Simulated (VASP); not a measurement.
Here is a VASP 6.6.1 calculation.

INCAR

```
PREC = Accurate
ENCUT = 600
EDIFF = 1E-6
ISMEAR = 0
SIGMA = 0.1
LREAL = F
LASPH = T
NELM = 80
ALGO = Fast
ISIF = 3
LWAVE = F
LCHARG = F
GGA = PE
IBRION = 2
NSW = 90
EDIFFG = -0.04
```

Contents of KPOINTS:

```
regular mesh
0
Gamma
  2 2 2
```

The input POSCAR:

```
Cs
1.0
    9.3249643477      0.0000000000      0.0000000000
    3.5464049445      8.7999714870      0.0000000000
    3.0753617570      3.1819564084      8.5705682531
Cs
6
Direct
    0.9727213736      0.2193217296      0.1318144748
    0.6969782440      0.3292912783      0.6855530634
    0.3762617047      0.9006996253      0.8056459828
    0.3587881008      0.3493357652      0.2666570838
    0.0811001094      0.7012649856      0.6069168059
    0.7233815482      0.7915209633      0.1782651238
```

Potentials or basis: VASP PAW PBE potentials, release 64 (Cs_sv).

Launch:

```bash
$ cat potpaw_PBE.64/Cs_sv/POTCAR > POTCAR
$ mpirun -np 1 vasp_std > vasp.out
```

(1) What does it give for the band gap on the k mesh?

(2) Predict the relaxed volume.

## Answers

(1) zero (bands 27 and 28 overlap by 0.51 eV).

(2) 118.16 Å³/atom.

Caveat: the k points lie up to 0.38 Å⁻¹ apart in the final cell, too coarse for converged energies and pressures of a metal; spin-orbit coupling is left out, which moves the levels of the heavy elements.

Run time: the PBE cell relaxation behind this (6 atoms in its input) took 8.8 min (wall time) on one MPI rank of Intel Xeon 6975P-C (Granite Rapids). The host was shared with other jobs, which can slow a run.
